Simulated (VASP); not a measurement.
# TaIn2Se2 in VASP: single point with PBE

Aim: the single point of TaIn2Se2 with PBE.

All numbers are computed with VASP 6.6.1; they aren't measurements. Logs are shortened: lines on timing, memory, paths and dates and some standing lists are left out, and cuts for length are marked.

## 1. The cell of the first run

The cell holds a slab with vacuum, 5 atoms: a = 3.441 Å, b = 3.441 Å, c = 24.348 Å, α = 90.00°, β = 90.00°, γ = 120.00°.

## 2. Single point, PBE

File INCAR:

```
SYSTEM = TaIn2Se2
PREC = Accurate
ENCUT = 400
EDIFF = 1E-6
ISMEAR = -1
SIGMA = 0.05
LREAL = .False.
LASPH = .True.
NELM = 120
ALGO = Normal
ISIF = 2
LWAVE = .False.
LCHARG = .True.
LDIPOL = .True.
IDIPOL = 3
DIPOL = 0.5 0.5 0.500
GGA = PE
LELF = .True.
LVHAR = .True.
LVACPOTAV = .True.
NBANDS = 32
GGA_COMPAT = .False.
NELMDL = -8
```

File KPOINTS:

```
Automatic mesh
0
Gamma
  9 9 1
  0 0 0
```

File POSCAR:

```
TaIn2Se2
1.0
    3.4409792069      0.0000000000      0.0000000000
   -1.7204896035      2.9799754070      0.0000000000
    0.0000000000      0.0000000000     24.3478959800
In Se Ta
2 2 1
Direct
    0.3333333300      0.6666666600      0.3080348300
    0.3333333300      0.6666666600      0.6919651700
    0.3333333300      0.6666666600      0.4320148478
    0.3333333300      0.6666666600      0.5679851522
    0.6666666700      0.3333333400      0.5000000000
```

Potentials or basis: VASP PAW PBE potentials, release 64 (In_d, Se, Ta_pv).

On the command line:

```
$ cat potpaw_PBE.64/In_d/POTCAR potpaw_PBE.64/Se/POTCAR potpaw_PBE.64/Ta_pv/POTCAR > POTCAR
$ mpirun -np 1 vasp_std > vasp.out
```

OUTCAR:

```text
SYSTEM = TaIn2Se2
   PREC = Accurate
   ENCUT = 400
   EDIFF = 1E-6
   ISMEAR = -1
   LREAL = .False.
   LASPH = .True.
   NELM = 120
   ISIF = 2
   GGA = PE
   NELMDL = -8

 ion  position               nearest neighbor table
   1  0.333  0.667  0.308-   3 3.02
   2  0.333  0.667  0.692-   4 3.02
   3  0.333  0.667  0.432-   5 2.59   5 2.59   5 2.59   1 3.02
   4  0.333  0.667  0.568-   5 2.59   5 2.59   5 2.59   2 3.02
   5  0.667  0.333  0.500-   3 2.59   4 2.59   3 2.59   4 2.59   3 2.59   4 2.59

  LATTYP: Found a hexagonal cell.
 ALAT       =     3.4409792069
 C/A-ratio  =     7.0758625717

  Lattice vectors:

 A1 = (   3.4409792069,   0.0000000000,   0.0000000000)
 A2 = (  -1.7204896035,   2.9799754070,   0.0000000000)
 A3 = (   0.0000000000,   0.0000000000,  24.3478959800)

Analysis of symmetry for initial positions (statically):
=====================================================================
 Subroutine PRICEL returns:
 Original cell was already a primitive cell.

 Routine SETGRP: Setting up the symmetry group for a
 hexagonal supercell.

 Subroutine GETGRP returns: Found 12 space group operations
 (whereof 12 operations were pure point group operations)
 out of a pool of 24 trial point group operations.

The static configuration has the point symmetry D_3h.

Analysis of symmetry for dynamics (positions and initial velocities):
=====================================================================
 Subroutine PRICEL returns:
 Original cell was already a primitive cell.

 Routine SETGRP: Setting up the symmetry group for a
 hexagonal supercell.

 Subroutine GETGRP returns: Found 12 space group operations
 (whereof 12 operations were pure point group operations)
 out of a pool of 24 trial point group operations.

The dynamic configuration has the point symmetry D_3h.

 Subroutine INISYM returns: Found 12 space group operations
 (whereof 12 operations are pure point group operations),
 and found     1 'primitive' translations

----------------------------------------------------------------------------------------

                                     Primitive cell

  volume of cell :     249.6641

  direct lattice vectors                    reciprocal lattice vectors
     3.440979207  0.000000000  0.000000000     0.290614950  0.167786620  0.000000000
    -1.720489603  2.979975407  0.000000000     0.000000000  0.335573239  0.000000000
     0.000000000  0.000000000 24.347895980     0.000000000  0.000000000  0.041071311

  length of vectors
     3.440979207  3.440979207 24.347895980     0.335573239  0.335573239  0.041071311

  position of ions in fractional coordinates (direct lattice)
     0.333333330  0.666666660  0.308034830
     0.333333330  0.666666660  0.691965170
     0.333333330  0.666666660  0.432014848
     0.333333330  0.666666660  0.567985152
     0.666666670  0.333333340  0.500000000

  ion indices of the primitive-cell ions
   primitive index   ion index
                 1           1
                 2           2
                 3           3
                 4           4
                 5           5

----------------------------------------------------------------------------------------

 KPOINTS: Automatic mesh

Automatic generation of k-mesh.
 Grid dimensions read from file:
 generate k-points for:    9    9    1

 Generating k-lattice:

  Cartesian coordinates                     Fractional coordinates (reciprocal lattice)
     0.032290550  0.018642958  0.000000000     0.111111111  0.000000000  0.000000000
     0.000000000  0.037285915  0.000000000     0.000000000  0.111111111  0.000000000
     0.000000000  0.000000000  0.041071311     0.000000000  0.000000000  1.000000000

  Length of vectors
     0.037285915  0.037285915  0.041071311

  Shift w.r.t. Gamma in fractional coordinates (k-lattice)
     0.000000000  0.000000000  0.000000000

 Subroutine IBZKPT returns following result:
 ===========================================

 Found     12 irreducible k-points:

 Following reciprocal coordinates:
            Coordinates               Weight
  0.000000  0.000000  0.000000      1.000000
  0.111111  0.000000  0.000000      6.000000
  0.222222 -0.000000  0.000000      6.000000
  0.333333  0.000000  0.000000      6.000000
  0.444444 -0.000000  0.000000      6.000000
  0.111111  0.111111  0.000000      6.000000
  0.222222  0.111111  0.000000     12.000000
  0.333333  0.111111  0.000000     12.000000
  0.444444  0.111111  0.000000      6.000000
  0.222222  0.222222  0.000000      6.000000
  0.333333  0.222222  0.000000     12.000000
  0.333333  0.333333  0.000000      2.000000
   k-points           NKPTS =     12   k-points in BZ     NKDIM =     12   number of bands    NBANDS=     32
   number of dos      NEDOS =    301   number of ions     NIONS =      5
   total plane-waves  NPLWV =  92160
   dimension x,y,z NGX =    24 NGY =   24 NGZ =  160
   dimension x,y,z NGXF=    48 NGYF=   48 NGZF=  320
   ions per type =               2   2   1
   NGX,Y,Z   is equivalent  to a cutoff of  11.60, 11.60, 10.92 a.u.
   NGXF,Y,Z  is equivalent  to a cutoff of  23.19, 23.19, 21.85 a.u.
 SYSTEM =  TaIn2Se2
   PREC   = accura    normal or accurate (medium, high low for compatibility)
   ISTART =      0    job   : 0-new  1-cont  2-samecut
   ICHARG =      2    charge: 1-file 2-atom 10-const
   ISPIN  =      1    spin polarized calculation?
   LNONCOLLINEAR =      F non collinear calculations
   LSORBIT =      F    spin-orbit coupling
   LASPH  =      T    aspherical Exc in radial PAW
   ENCUT  =  400.0 eV  29.40 Ry    5.42 a.u.   5.61  5.61 39.71*2*pi/ulx,y,z
   NELM   =    120;   NELMIN=  2; NELMDL= -8     # of ELM steps
   EDIFF  = 0.1E-05   stopping-criterion for ELM
   LREAL  =      F    real-space projection
   EDIFFG = 0.1E-04   stopping-criterion for IOM
   NSW    =      0    number of steps for IOM
   IBRION =     -1    ionic relax: 0-MD 1-quasi-New 2-CG
   NFREE  =      0    steps in history (QN), initial steepest desc. (CG)
   ISIF   =      2    stress and relaxation
   ISYM   =      2    0-nonsym 1-usesym 2-fastsym
   POTIM  = 0.5000    time-step for ionic-motion
   TEBEG  =    0.0;   TEEND  =   0.0 temperature during run
   PSTRESS=    0.0 pullay stress
   NELECT =      49.0000    total number of electrons
   NUPDOWN=      -1.0000    fix difference up-down
   EMIN   =  10.00;   EMAX   =-10.00  energy-range for DOS
   EFERMI =   0.00;   METHOD = LEGACY
   ISMEAR =    -1;   SIGMA  =   0.05  broadening in eV -4-tet -1-fermi 0-gaus
   EFERMI_NEDOS =   21; number of points for ismear=-14 and -15
   IALGO  =     38    algorithm
   IMIX   =      4    mixing-type and parameters
     AMIX     =   0.40;   BMIX     =  1.00
     AMIX_MAG =   1.60;   BMIX_MAG =  1.00
  volume/ion in A,a.u.               =      49.93       336.96
  Fermi-wavevector in a.u.,A,eV,Ry     =   0.951382  1.797851 12.315003  0.905127
  Thomas-Fermi vector in A             =   2.079847
   LORBIT       =      0    0 simple, 1 ext, 2 COOP (PROOUT), +10 PAW based schemes
   GGA     = PE    functional components
   LHFCALC =     F    Hartree Fock is set to
   AEXX    =    0.0000 exact exchange contribution
   IVDW    =     0    specifies the selected vdW correction
   LEPSILON=     F    determine dielectric tensor
   LRPA    =     F    only Hartree local field effects (RPA)
 non-spin polarized calculation
  energy-cutoff  :      400.00
  volume of cell :      249.66
 maximum number of plane-waves:      4591
 NGX is ok and might be reduce to    24
   NGX = 11   NGY = 11   NGZ = 79

 dipolmoment           0.000000      0.000000     -0.000000 electrons x Angstroem

 number of electron      48.9999995 magnetization

 dipolmoment           0.000000      0.000000      0.000000 electrons x Angstroem

 Free energy of the ion-electron system (eV)
  ---------------------------------------------------
  ext. energy  EPLUGINS =         0.00000000
  ---------------------------------------------------
  free energy    TOTEN  =       -26.21922231 eV

  energy without entropy =      -26.20694468  energy(sigma->0) =      -26.21308349

 E-fermi :   1.0378     XC(G=0):  -5.5844

 val. band max:        0.9865128655   @ k =   0.3333   0.3333   0.0000
 cond. band min:       1.0455935623   @ k =   0.3333   0.3333   0.0000
 fundamental gap:      0.0590806969
 Fermi energy:         1.0378406409

 k-point     1 :       0.0000    0.0000    0.0000
  band No.  band energies     occupation
      1     -33.7004      2.00000
      2     -33.6312      2.00000
      3     -33.6312      2.00000
      4     -13.8665      2.00000
      5     -13.7269      2.00000
      6     -13.5986      2.00000
[... 24 lines left out ...]
     31       4.2067      0.00000
     32       4.6838      0.00000

 k-point     2 :       0.1111    0.0000    0.0000
  band No.  band energies     occupation
      1     -33.6951      2.00000
      2     -33.6570      2.00000
      3     -33.6371      2.00000
      4     -13.7924      2.00000
      5     -13.7104      2.00000
      6     -13.6045      2.00000
[... 24 lines left out ...]
     31       4.5087      0.00000
     32       4.9204      0.00000

 k-point     3 :       0.2222   -0.0000    0.0000
  band No.  band energies     occupation
      1     -33.7215      2.00000
      2     -33.6819      2.00000
      3     -33.6520      2.00000
      4     -13.7053      2.00000
      5     -13.6874      2.00000
      6     -13.6050      2.00000
[... 24 lines left out ...]
     31       5.0391      0.00000
     32       5.1585      0.00000

 k-point     4 :       0.3333    0.0000    0.0000
  band No.  band energies     occupation
      1     -33.7938      2.00000
      2     -33.6689      2.00000
      3     -33.6667      2.00000
      4     -13.6995      2.00000
      5     -13.6974      2.00000
      6     -13.6000      2.00000
[... 234 lines left out ...]
     31       4.2183      0.00000
     32       4.4590      0.00000

 k-point    11 :       0.3333    0.2222    0.0000
  band No.  band energies     occupation
      1     -33.8152      2.00000
      2     -33.7314      2.00000
      3     -33.6525      2.00000
      4     -13.6139      2.00000
      5     -13.6134      2.00000
      6     -13.6099      2.00000
[... 24 lines left out ...]
     31       4.1690      0.00000
     32       4.7299      0.00000

 k-point    12 :       0.3333    0.3333    0.0000
  band No.  band energies     occupation
      1     -33.7957      2.00000
      2     -33.7666      2.00000
      3     -33.6498      2.00000
      4     -13.5911      2.00000
      5     -13.5911      2.00000
      6     -13.5911      2.00000
[... 24 lines left out ...]
     31       4.2727      0.00000
     32       4.7841      0.00000

------------------------ aborting loop because EDIFF is reached ----------------------------------------

  FORCE on cell =-STRESS in cart. coord.  units (eV):
  Direction    XX          YY          ZZ          XY          YZ          ZX
  --------------------------------------------------------------------------------------
  -------------------------------------------------------------------------------------
  Total        0.0209277      0.0209277     -0.2040441     -0.0000000      0.0000000     -0.0000000
  in kB        0.1343003      0.1343003     -1.3094186     -0.0000000      0.0000000     -0.0000000
  external PRESSURE =      -0.3469393 kB  Pullay stress =       0.0000000 kB

 VOLUME and BASIS-vectors are now :
 -----------------------------------------------------------------------------
  energy-cutoff  :      400.00
  volume of cell :      249.66
      direct lattice vectors                 reciprocal lattice vectors
     3.440979207  0.000000000  0.000000000     0.290614950  0.167786620  0.000000000
    -1.720489603  2.979975407  0.000000000     0.000000000  0.335573239  0.000000000
     0.000000000  0.000000000 24.347895980     0.000000000  0.000000000  0.041071311

 POSITION                                       TOTAL-FORCE (eV/Angst)
 -----------------------------------------------------------------------------------
     -0.00000      1.98665      7.50000        -0.000000      0.000000      0.195196
     -0.00000      1.98665     16.84790        -0.000000      0.000000     -0.195196
     -0.00000      1.98665     10.51865         0.000000      0.000000     -0.504541
     -0.00000      1.98665     13.82924         0.000000      0.000000      0.504541
      1.72049      0.99333     12.17395        -0.000000      0.000000      0.000000
 -----------------------------------------------------------------------------------
    total drift:                               -0.000000      0.000025      0.000000

  FREE ENERGIE OF THE ION-ELECTRON SYSTEM (eV)
  ---------------------------------------------------
  free  energy   TOTEN  =       -26.2192223123 eV

  energy  without entropy=      -26.2069446775  energy(sigma->0) =      -26.21308349

 vacuum level on the upper side and lower side of the slab         4.474         4.474
```

It took 2.3 min on 1 thread of Intel Xeon 8481C, shared host; peak memory 0.32 GiB.

Results:

```
Free energy            : -26.2192 eV
Largest force          : 0.505 eV/Å
Band gap on the k mesh : zero (an odd number of electrons rules out a gap without spin polarisation)
```

Forces in eV/Å, atoms in the order of the input:
```
In   0.000  0.000  0.195
In   0.000  0.000 -0.195
Se   0.000  0.000 -0.505
Se   0.000  0.000  0.505
Ta   0.000  0.000  0.000
```

Caveat: spin-orbit coupling is left out, which moves the levels of the heavy elements.

The gap in the log of VASP goes by the Fermi energy; the results here count the filled bands.